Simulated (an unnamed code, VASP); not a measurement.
# One calculation of Ga2CuSe4, two programs

```
CELL_PARAMETERS angstrom
0.00000 5.27217 0.00000
5.27217 0.00000 0.00000
2.63608 2.63608 -5.09982
ATOMIC_POSITIONS crystal
Ga 0.75000 0.25000 0.50000
Ga 0.50000 0.50000 0.00000
Se 0.37380 0.43840 0.71040
Se 0.56160 0.08420 0.28960
Se 0.91580 0.85120 0.71040
Se 0.14880 0.62620 0.28960
Cu 0.00000 0.00000 0.00000
```

Alike in both runs: task single point; functional r2SCAN; k mesh 4 × 4 × 4; non-collinear spin, spin-orbit coupling; Hubbard terms Cu d U = 3.91 eV.

|  | VASP | unnamed code |
| --- | --- | --- |
| version | VASP 6.6.1 | unnamed code |
| potentials or method | VASP PAW PBE potentials, release 64 (Ga_d, Se, Cu) | PAW plane waves |
| plane-wave cutoff (eV) | 660 | 500 |
| occupations | fermi-dirac, width 0.1 eV | fermi-dirac |
| valence electrons in the cell | 61 | 109 |

```tsv
	VASP	unnamed code	unnamed code less VASP
pressure (GPa)	8.4	8.4	+0.02
rms of the force components (eV/Å)	0.576	0.553	-0.0222
net moment per atom (μB)	0.00	0.00	0.000
```

VASP's potentials were made for PBE, not for r2SCAN. The programs project onto different local orbitals, so the same U acts differently, and such runs can settle in different states. VASP's potentials hold 61 valence electrons a cell and the unnamed code's 109, so a difference there can come from the potentials and not from the codes. The unnamed code's warnings: filled band counts differ across k points, seeded moment not kept.
